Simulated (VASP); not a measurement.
Runs of VASP 6.6.1 on Sc. The structure is that of space group P6_3/mmc (No. 194), or close to it. The cells are those of the table. 

```csv
task,cell,cutoff (eV),gap on the mesh (eV),pressure (GPa),moment (μB)
electric field gradients,"a = 3.313, b = 3.313, c = 5.368 Å, angles 90.0, 90.0, 120.0°, 2 atoms",400,none,-3.7,0.00
single point,"a = 3.291, b = 3.291, c = 5.333 Å, angles 90.0, 90.0, 120.0°, 2 atoms",500,none,(b),0.00
electric field gradients,"a = 3.335, b = 3.335, c = 5.403 Å, angles 90.0, 90.0, 120.0°, 2 atoms",400,none,(a),0.00
single point,"a = 3.247, b = 3.247, c = 5.261 Å, angles 90.0, 90.0, 120.0°, 2 atoms",500,none,-0.6,0.00
single point,"a = 3.269, b = 3.269, c = 5.297 Å, angles 90.0, 90.0, 120.0°, 2 atoms",500,none,-1.7,0.00
```

Alike in all rows: level PBEsol; potentials or basis VASP PAW PBE potentials, release 64 (Sc_sv); spin collinear; k mesh 14 × 14 × 8; smearing fermi-dirac 0.08 eV.

Q: Fill in the values left out.

A: (a) -4.5; (b) -2.7.

Caveats: the PAW data sets were made with another functional, which shifts forces and pressure a little; the cell stands under tension (at least some runs).

A gap of «none» marks levels without a gap at the run's occupations.

Time and hardware: 5 timed runs behind this (inputs of 2 atoms) took 89 s to 7.2 min of wall time each (median 6.7 min), on one MPI rank of AMD EPYC (Zen 3) or Intel Xeon 6975P-C (Granite Rapids). Launch command: `mpirun -np 1 vasp_std > vasp.out`. The hosts were shared, so the times are rough.
